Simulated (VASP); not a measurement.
The system is LaAlH6.

```
CELL_PARAMETERS angstrom
3.26883 1.88726 2.10410
-3.26883 1.88726 2.10410
0.00000 -3.77451 2.10410
ATOMIC_POSITIONS crystal
Al 0.00000 0.00000 0.00000
H 0.93995 0.29182 0.29182
H 0.29182 0.93995 0.29182
H 0.29182 0.29182 0.93995
H 0.06005 0.70818 0.70818
H 0.70818 0.06005 0.70818
H 0.70818 0.70818 0.06005
La 0.50000 0.50000 0.50000
```

- Program: VASP 6.6.1
- Task: relaxation of cell and atoms
- Functional: PBEsol
- Potentials or basis: VASP PAW PBE potentials, release 64 (Al, H, La)
- Cutoff: 600 eV
- k mesh: 6 × 6 × 6
- Occupations: gaussian, width 0.02 eV
- Spin: no spin polarisation

At the start: pressure -2.0 GPa; volume 9.74 Å³/atom.

Where does the relaxation end?

Over 8 steps the energy falls by 5.1 meV/atom and the volume is 9.35 Å³/atom (-4.0 %); space group R-3m (No. 166, to 0.1 Å) before and after.

The path:
```csv
step,energy change (eV),largest force (eV/Å),pressure (GPa),volume (Å³)
1,0.0000,0.2106,-2.02,77.88
2,-0.0243,0.1584,-1.01,76.51
3,-0.0373,0.0815,0.57,74.59
4,-0.0409,0.0179,0.05,74.78
5,-0.0409,0.0186,-0.02,74.80
6,-0.0410,0.0128,0.00,74.79
7,-0.0411,0.0050,0.01,74.77
8,-0.0411,0.0044,0.02,74.77
```

Final structure:
```cif
data_structure
_symmetry_space_group_name_H-M 'P 1'
_symmetry_Int_Tables_number 1
_cell_length_a 4.2605
_cell_length_b 4.2605
_cell_length_c 4.2605
_cell_angle_alpha 98.112
_cell_angle_beta 98.112
_cell_angle_gamma 98.112
_cell_volume 74.77
loop_
_atom_site_label
_atom_site_type_symbol
_atom_site_fract_x
_atom_site_fract_y
_atom_site_fract_z
_atom_site_occupancy
Al1 Al 0.00000 0.00000 0.00000 1
H1 H 0.94046 0.29769 0.29769 1
H2 H 0.29769 0.94046 0.29769 1
H3 H 0.29769 0.29769 0.94046 1
H4 H 0.05954 0.70231 0.70231 1
H5 H 0.70231 0.05954 0.70231 1
H6 H 0.70231 0.70231 0.05954 1
La1 La 0.50000 0.50000 0.50000 1
```

Caveat: the PAW data sets were made with another functional, which shifts forces and pressure a little.

Timing: the PBEsol cell relaxation behind this (8 atoms in its input) took 2.8 min on one MPI rank of Intel Xeon 8481C. Launch command: `mpirun -np 1 vasp_std > vasp.out`. The host was shared with other jobs, which can slow a run.
